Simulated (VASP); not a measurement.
A run of VASP 6.6.1 is set up as follows.

Contents of INCAR:

```
SYSTEM = CoSi
  PREC = Accurate
  ENCUT = 600
  EDIFF = 1E-6
  ISMEAR = -1
  SIGMA = 0.08
  LREAL = .FALSE.
  LASPH = .TRUE.
  NELM = 60
  ALGO = Normal
  ISIF = 4
  LWAVE = .FALSE.
  LCHARG = .FALSE.
  GGA = PE
  IBRION = 2
  NSW = 50
  EDIFFG = -0.005
```

The input KPOINTS:

```
regular mesh
0
G
  12 12 7
  0 0 0
```

Contents of POSCAR:

```
CoSi
1.0
    3.1381534557      0.0000000000      0.0000000000
   -1.5690767278      2.7177206136      0.0000000000
    0.0000000000      0.0000000000      4.6633842468
Co Si
2 2
Direct
    0.0000000000      0.0000000000      0.0000000000
    0.0000000000      0.0000000000      0.5000000000
    0.3333333333      0.6666666667      0.2500000000
    0.6666666667      0.3333333333      0.7500000000
```

Potentials or basis: VASP PAW PBE potentials, release 64 (Co, Si).

Launch:

```sh
$ cat potpaw_PBE.64/Co/POTCAR potpaw_PBE.64/Si/POTCAR > POTCAR
$ mpirun -np 1 vasp_std > vasp.out
```

Q: Estimate the band gap on the k mesh.

A: Zero (bands 13 and 14 overlap by 3.30 eV).

Final structure:
```cif
data_structure
_symmetry_space_group_name_H-M 'P 1'
_symmetry_Int_Tables_number 1
_cell_length_a 3.0879
_cell_length_b 3.0879
_cell_length_c 4.8163
_cell_angle_alpha 90.000
_cell_angle_beta 90.000
_cell_angle_gamma 120.000
_cell_volume 39.77
loop_
_atom_site_label
_atom_site_type_symbol
_atom_site_fract_x
_atom_site_fract_y
_atom_site_fract_z
_atom_site_occupancy
Co1 Co 0.00000 0.00000 0.00000 1
Co2 Co 0.00000 0.00000 0.50000 1
Si1 Si 0.33333 0.66667 0.25000 1
Si2 Si 0.66667 0.33333 0.75000 1
```

Caveat: the run has no spin polarisation. Spin polarisation is off, so any magnetic state and its effect on volume and gap are missing.

Run time: the PBE cell relaxation behind this (4 atoms in its input) needed 87 s of wall time on one MPI rank of Intel Xeon 6975P-C (Granite Rapids). The host was shared with other jobs, which can slow a run.
